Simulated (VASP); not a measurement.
# SnO (P4/nmm) in VASP: settings compared, part 2 of 2

VASP 6.6.1. Earlier steps stand in the parts before.

## Step 4: Relaxation of cell and atoms, PBEsol

Contents of INCAR:

```
ALGO     = Normal         # electronic algorithm
EDIFF    = 1E-6           # SCF threshold, eV
EDIFFG   = -0.01          # ionic threshold
ENCUT    = 600            # plane-wave cutoff, eV
GGA      = PS             # functional
IBRION   = 2              # ionic algorithm
ISIF     = 3              # what is computed and relaxed
ISMEAR   = 1              # smearing method
LASPH    = True           # aspherical terms in the spheres
LCHARG   = False          # write CHGCAR
LREAL    = False          # projectors in reciprocal space
LWAVE    = False          # write WAVECAR
NELM     = 60             # most SCF steps
NSW      = 80             # ionic steps
PREC     = Accurate       # precision mode
SIGMA    = 0.01           # smearing width, eV
```

Contents of KPOINTS:

```
k-points
0
Gamma
  6 6 6
```

Contents of POSCAR:

```
SnO
1.0
    3.7986000000      0.0000000000      0.0000000000
    0.0000000000      3.7986000000      0.0000000000
    0.0000000000      0.0000000000      4.8408000000
Sn O
2 2
Direct
    0.5000000000      0.0000000000      0.2369000000
    0.0000000000      0.5000000000      0.7631000000
    0.0000000000      0.0000000000      0.0000000000
    0.5000000000      0.5000000000      0.0000000000
```

Potentials or basis: VASP PAW PBE potentials, release 64 (Sn_d, O).

The run is started by

```sh
$ cat potpaw_PBE.64/Sn_d/POTCAR potpaw_PBE.64/O/POTCAR > POTCAR
$ mpirun -np 1 vasp_std > vasp.out
```

OUTCAR:

```text
EDIFF = 1E-6
   EDIFFG = -0.01
   ENCUT = 600
   GGA = PS
   IBRION = 2
   ISIF = 3
   ISMEAR = 1
   LASPH = True
   LREAL = False
   NELM = 60
   NSW = 80
   PREC = Accurate

 ion  position               nearest neighbor table
   1  0.500  0.000  0.237-   3 2.22   4 2.22   4 2.22   3 2.22   2 3.53   2 3.53   2 3.53   2 3.53
                             2 3.70   2 3.70   2 3.70   2 3.70
   2  0.000  0.500  0.763-   3 2.22   4 2.22   3 2.22   4 2.22   1 3.53   1 3.53   1 3.53   1 3.53
                             1 3.70   1 3.70   1 3.70   1 3.70
   3  0.000  0.000  0.000-   1 2.22   2 2.22   2 2.22   1 2.22
   4  0.500  0.500  0.000-   1 2.22   2 2.22   1 2.22   2 2.22

  LATTYP: Found a simple tetragonal cell.
 ALAT       =     3.7986000000
 C/A-ratio  =     1.2743642395

  Lattice vectors:

 A1 = (   3.7986000000,   0.0000000000,   0.0000000000)
 A2 = (   0.0000000000,   3.7986000000,   0.0000000000)
 A3 = (   0.0000000000,   0.0000000000,   4.8408000000)

Analysis of symmetry for initial positions (statically):
=====================================================================
 Subroutine PRICEL returns:
 Original cell was already a primitive cell.

 Routine SETGRP: Setting up the symmetry group for a
 simple tetragonal supercell.

 Subroutine GETGRP returns: Found 16 space group operations
 (whereof  8 operations were pure point group operations)
 out of a pool of 16 trial point group operations.

The static configuration has the point symmetry D_2d.
 The point group associated with its full space group is D_4h.

Analysis of symmetry for dynamics (positions and initial velocities):
=====================================================================
 Subroutine PRICEL returns:
 Original cell was already a primitive cell.

 Routine SETGRP: Setting up the symmetry group for a
 simple tetragonal supercell.

 Subroutine GETGRP returns: Found 16 space group operations
[... 148 lines left out ...]

 number of electron      40.0000023 magnetization

 Free energy of the ion-electron system (eV)
  ---------------------------------------------------
  ext. energy  EPLUGINS =         0.00000000
  ---------------------------------------------------
  free energy    TOTEN  =       -24.21201265 eV

  energy without entropy =      -24.21201534  energy(sigma->0) =      -24.21201355

------------------------ aborting loop because EDIFF is reached ----------------------------------------

  FORCE on cell =-STRESS in cart. coord.  units (eV):
  Direction    XX          YY          ZZ          XY          YZ          ZX
  --------------------------------------------------------------------------------------
  -------------------------------------------------------------------------------------
  Total        0.3982265      0.3982265      0.2198799      0.0000000     -0.0000000      0.0000000
  in kB        9.1343260      9.1343260      5.0434982      0.0000000     -0.0000000      0.0000000
  external PRESSURE =       7.7707167 kB  Pullay stress =       0.0000000 kB
[... 95 lines left out ...]
  FREE ENERGIE OF THE ION-ELECTRON SYSTEM (eV)
  ---------------------------------------------------
  free  energy   TOTEN  =       -24.2152111822 eV

  energy  without entropy=      -24.2152190677  energy(sigma->0) =      -24.21521381

[... ionic steps 4 to 8 ...]

--------------------------------------- Ionic step        9  -------------------------------------------

 number of electron      40.0000023 magnetization

------------------------ aborting loop because EDIFF is reached ----------------------------------------
[... 71 lines left out ...]
--------------------------------------- Ionic step       11  -------------------------------------------

 number of electron      40.0000023 magnetization

 Free energy of the ion-electron system (eV)
  ---------------------------------------------------
  ext. energy  EPLUGINS =         0.00000000
  ---------------------------------------------------
  free energy    TOTEN  =       -24.22138422 eV

  energy without entropy =      -24.22134601  energy(sigma->0) =      -24.22137148

 E-fermi :   7.2108     XC(G=0): -10.6353

 val. band max:        7.2076641158   @ k =   0.1667   0.0000   0.0000
 cond. band min:       7.2891245419   @ k =   0.0000   0.0000   0.0000
 fundamental gap:      0.0814604261
 Fermi energy:         7.2107795456

 k-point     1 :       0.0000    0.0000    0.0000
  band No.  band energies     occupation
      1     -14.6443      2.00000
      2     -14.2098      2.00000
      3     -14.2098      2.00000
      4     -14.1978      2.00000
      5     -14.1574      2.00000
      6     -14.1559      2.00000
[... 637 lines left out ...]
     23      12.6719      0.00000
     24      12.6719      0.00000

 [... further k-points ...]

------------------------ aborting loop because EDIFF is reached ----------------------------------------

  FORCE on cell =-STRESS in cart. coord.  units (eV):
  Direction    XX          YY          ZZ          XY          YZ          ZX
  --------------------------------------------------------------------------------------
  -------------------------------------------------------------------------------------
  Total       -0.0225376     -0.0225376     -0.0197160      0.0000000     -0.0000000      0.0000000
  in kB       -0.5281540     -0.5281540     -0.4620318      0.0000000     -0.0000000      0.0000000
  external PRESSURE =      -0.5061132 kB  Pullay stress =       0.0000000 kB
[... 19 lines left out ...]
  FREE ENERGIE OF THE ION-ELECTRON SYSTEM (eV)
  ---------------------------------------------------
  free  energy   TOTEN  =       -24.2213842200 eV

  energy  without entropy=      -24.2213460150  energy(sigma->0) =      -24.22137148

 reached required accuracy - stopping structural energy minimisation
```

CONTCAR:

```text
SnO
   1.00000000000000
     3.8019110110452443    0.0000000000000000    0.0000000000000000
     0.0000000000000000    3.8019110110452443    0.0000000000000000
     0.0000000000000000   -0.0000000000000000    4.7299226171150606
  Sn              O
     2     2
Direct
     0.5000000000000000    0.0000000000000000    0.2448863565420011
     0.0000000000000000    0.5000000000000000    0.7551136434579990
     0.0000000000000000    0.0000000000000000    0.0000000000000000
     0.5000000000000000    0.5000000000000000    0.0000000000000000

  0.00000000E+00  0.00000000E+00  0.00000000E+00
  0.00000000E+00  0.00000000E+00  0.00000000E+00
  0.00000000E+00  0.00000000E+00  0.00000000E+00
  0.00000000E+00  0.00000000E+00  0.00000000E+00
```

It took 6.8 min on 1 thread of Intel Xeon Platinum 8259CL at 2.50GHz (Skylake/Cascade Lake), shared host; peak memory 0.23 GiB.

What came out:

```
Free energy                           : -24.2214 eV
Relaxed volume                        : 17.09 Å³/atom
Relaxed cell                          : a = 3.802 Å, b = 3.802 Å, c = 4.730 Å, α = 90.00°, β = 90.00°, γ = 90.00°
Space group after relaxing (to 0.1 Å) : P4/nmm (No. 129)
Energy gained by relaxing             : 2.3 meV/atom
Ionic steps                           : 11
Pressure after relaxing               : -0.1 GPa
Largest force after relaxing          : 0.004 eV/Å
Band gap on the k mesh                : zero (bands 20 and 21 overlap by 0.16 eV)
```

Forces in eV/Å, atoms in the order of the input:
```
Sn   0.000  0.000  0.004
Sn   0.000  0.000 -0.004
O    0.000  0.000  0.000
O    0.000  0.000  0.000
```

The path:
```
step  energy change (eV)  largest force (eV/Å)  pressure (GPa)  volume (Å³)
   1              0.0000                0.2801            0.78        69.85
   2             -0.0008                0.1310           -1.27        70.71
   3             -0.0032                0.0563           -0.37        70.31
   4             -0.0044                0.0585           -0.32        70.05
   5             -0.0073                0.0358           -0.19        69.27
   6             -0.0079                0.0770            0.32        67.72
   7             -0.0088                0.0208            0.05        68.43
   8             -0.0094                0.0148            0.02        68.36
   9             -0.0094                0.0153            0.02        68.36
  10             -0.0093                0.0181           -0.14        68.39
  11             -0.0094                0.0040           -0.05        68.37
```

Final structure:
```xyz
4
Lattice="3.8019 0.0000 0.0000 0.0000 3.8019 0.0000 0.0000 0.0000 4.7299" Properties=species:S:1:pos:R:3 pbc="T T T"
Sn    1.9010    0.0000    1.1583
Sn    0.0000    1.9010    3.5716
O     0.0000    0.0000    0.0000
O     1.9010    1.9010    0.0000
```

Caveat: semilocal functionals underestimate gaps, and a narrow one can read as zero; the PAW data sets were made with another functional, which shifts forces and pressure a little; spin-orbit coupling is left out, which moves the levels of the heavy elements.

## Step 5: The runs side by side

```csv
level,potentials or basis,gap on the mesh (eV),pressure (GPa),relaxed volume (Å³/atom)
RPBE,"VASP PAW PBE potentials, release 64 (Sn_d, O)",1.12,0.0,20.92
LDA,"VASP PAW LDA potentials, release 64 (Sn_d, O)",none,0.0,16.41
PBEsol,"VASP PAW PBE potentials, release 64 (Sn_d, O)",none,-0.1,17.09
```

Alike in all rows: task relaxation of cell and atoms; no spin polarisation; cell relaxed; k mesh 6 × 6 × 6; cutoff (eV) 600; smearing methfessel-paxton 0.01 eV.

Caveats: spin-orbit coupling is left out, which moves the levels of the heavy elements; the PAW data sets were made with another functional, which shifts forces and pressure a little (at least some runs); semilocal functionals underestimate gaps, and a narrow one can read as zero (at least some runs); the volume moved by over 15 % at a fixed basis, so the end points are rough (at least some runs).

Total energies depend on the potentials used, so only differences within one code and one set of settings carry meaning.

The gap in the log of VASP goes by the Fermi energy; the results here count the filled bands.